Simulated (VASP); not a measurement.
Here is a VASP 6.6.1 calculation.

The input INCAR:

```
  PREC = Accurate
  ENCUT = 600
  EDIFF = 1E-7
  ISMEAR = 0
  SIGMA = 0.2
  LREAL = F
  LASPH = T
  NELM = 120
  ALGO = Normal
  ISIF = 3
  LWAVE = F
  LCHARG = F
  GGA = PE
  IBRION = 2
  NSW = 36
  EDIFFG = -0.08
  GGA_COMPAT = F
  NELMIN = 4
```

File KPOINTS:

```
Automatic mesh
0
Gamma
  3 3 3
```

Contents of POSCAR:

```
MgCd4S3
1.0
    4.4185275800     -4.4891758600      0.0000000000
    4.4185275800      4.4891758600      0.0000000000
    0.0000000000      0.0000000000      5.7352869600
Mg Cd S
1 4 3
Direct
    0.0000000000      0.0000000000      0.0000000000
    0.2697703800      0.7302296200      0.0000000000
    0.7302296200      0.2697703800      0.0000000000
    0.2105996900      0.7894003100      0.5000000000
    0.7894003100      0.2105996900      0.5000000000
    0.0000000000      0.5000000000      0.5000000000
    0.5000000000      0.0000000000      0.5000000000
    0.0000000000      0.0000000000      0.5000000000
```

Potentials or basis: VASP PAW PBE potentials, release 64 (Mg, Cd, S).

The run is started by

```console
$ cat potpaw_PBE.64/Mg/POTCAR potpaw_PBE.64/Cd/POTCAR potpaw_PBE.64/S/POTCAR > POTCAR
$ mpirun -np 1 vasp_std > vasp.out
```

Question: Predict the band gap on the k mesh.

Answer: 0.18 eV (least direct gap 0.36 eV).

Question: Predict the space group after relaxing (to 0.1 Å).

Answer: Cmmm (No. 65).

Stress tensor (GPa, compression positive):
```
 0.02  0.00  0.00
 0.00  0.10  0.00
 0.00  0.00 -0.01
```

 A k mesh can miss the band edges.

Time and hardware: the PBE cell relaxation behind this (8 atoms in its input) took 28 min (wall time) on one MPI rank of virtual AMD Turin. The host was shared with other jobs, which can slow a run.
